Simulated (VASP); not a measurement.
## Zr2W: relaxation of cell and atoms with PBE

Zr2W:

```
Zr W
1.0
     5.81411    0.00000    0.00000
     0.00000    5.81411    0.00000
     0.00000    0.00000    4.46522
Zr W
4 2
Direct
  0.31416 0.31416 0.00000
  0.18584 0.81416 0.50000
  0.68584 0.68584 0.00000
  0.81416 0.18584 0.50000
  0.00000 0.00000 0.00000
  0.50000 0.50000 0.50000
```

- Program: VASP 6.6.1
- Task: relaxation of cell and atoms
- Functional: PBE
- Potentials or basis: VASP PAW PBE potentials, release 64 (Zr_sv, W_sv)
- Cutoff: 500 eV
- k mesh: 8 × 8 × 8
- Occupations: gaussian, width 0.1 eV
- Spin: no spin polarisation
- Dipole correction: no
- Further INCAR settings: ALGO = Normal; EDIFF = 1e-07; IBRION = 2; EDIFFG = -0.01; NSW = 100; ISIF = 3

* Relaxed volume: 25.12 Å³/atom
* Relaxed cell: a = 5.802 Å, b = 5.802 Å, c = 4.478 Å, α = 90.00°, β = 90.00°, γ = 90.00°
* Space group after relaxing (to 0.1 Å): P4_2/mnm (No. 136)
* Energy gained by relaxing: 0.1 meV/atom
* Ionic steps: 6
* Pressure after relaxing: 0.0 GPa
* Largest force after relaxing: 0.006 eV/Å
* Band gap on the k mesh: zero (bands 38 and 39 overlap by 0.52 eV)

Forces on the atoms (eV/Å):
```
Zr   0.004  0.004  0.000
Zr  -0.004  0.004  0.000
Zr  -0.004 -0.004  0.000
Zr   0.004 -0.004  0.000
W    0.000  0.000  0.000
W    0.000  0.000  0.000
```

The path:
| step | energy change (eV) | largest force (eV/Å) | pressure (GPa) | volume (Å³) |
| --- | --- | --- | --- | --- |
| 1 | 0.0000 | 0.0317 | -0.06 | 150.94 |
| 2 | -0.0005 | 0.0027 | 0.03 | 150.73 |
| 3 | -0.0005 | 0.0092 | 0.07 | 150.64 |
| 4 | -0.0006 | 0.0141 | -0.09 | 150.85 |
| 5 | -0.0006 | 0.0121 | -0.02 | 150.76 |
| 6 | -0.0006 | 0.0063 | -0.01 | 150.73 |

Final structure:
```
Zr W
1.0
     5.80210    0.00000    0.00000
     0.00000    5.80210    0.00000
     0.00000    0.00000    4.47757
Zr W
4 2
Direct
  0.31398 0.31398 0.00000
  0.18602 0.81398 0.50000
  0.68602 0.68602 0.00000
  0.81398 0.18602 0.50000
  0.00000 0.00000 0.00000
  0.50000 0.50000 0.50000
```

Levels at points of the mesh, in eV from the Fermi level:
```csv
k point,band 36,band 37,band 38,band 39,band 40,band 41
"(0.00, 0.00, 0.00)",-0.63,-0.32,0.04,0.04,0.08,1.55
"(0.50, 0.00, 0.00)",-0.84,-0.76,-0.76,0.73,0.73,0.82
"(0.50, 0.50, 0.00)",-0.52,-0.07,-0.07,0.11,0.11,0.27
"(0.00, 0.00, 0.50)",-1.26,0.38,0.38,1.25,1.25,1.42
"(0.50, 0.00, 0.50)",-0.78,0.10,0.10,0.36,0.36,0.43
"(0.50, 0.50, 0.50)",-0.91,-0.65,-0.65,0.39,0.39,1.58
```

It took 31 min on 1 thread of Oxide Virtual Turin-like Processor (shared host), peak memory 0.47 GiB.

Caveat: spin-orbit coupling is left out, which moves the levels of the heavy elements.
